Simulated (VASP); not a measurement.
NiRu:

```
Ru Ni
1.0
     3.78319    0.00000    0.00000
    -1.89160    3.27634    0.00000
     0.00000    0.00000    4.73113
Ru Ni
2 2
Direct
  0.33330 0.66670 0.25000
  0.66660 0.33330 0.75000
  0.00000 0.00000 0.00000
  0.00000 0.00000 0.50000
```

Base run:

```yaml
Program: VASP 6.6.1
Functional: PBE
Potentials_or_basis: VASP PAW PBE potentials, release 64 (Ru_pv, Ni)
Cutoff: 600 eV
k_mesh: 6 × 6 × 4
Occupations: fermi-dirac, width 0.0774 eV
Spin: no spin polarisation
```

Its results: band gap on the k mesh zero (bands 24 and 25 overlap by 0.51 eV); pressure -7.5 GPa.

The run is repeated on the same cell with these changes: dispersion from none to D3(BJ). What comes out?

Band gap on the k mesh zero (bands 24 and 25 overlap by 0.51 eV); pressure -12.4 GPa.

Dispersion adds attraction, which lowers the pressure at fixed volume and, as a term added to the energy, leaves the levels alone.

Caveats: the cell stands under tension; three body term missing (at least some runs).

Wall times with 4 atoms in the input: PBE+D3(BJ) single point, 95 s; PBE single point, 96 s. They ran on one MPI rank of Intel Xeon (Emerald Rapids). Launch command: `mpirun -np 1 vasp_std > vasp.out`. Each time covers all that its run computed. The hosts were shared with other jobs.
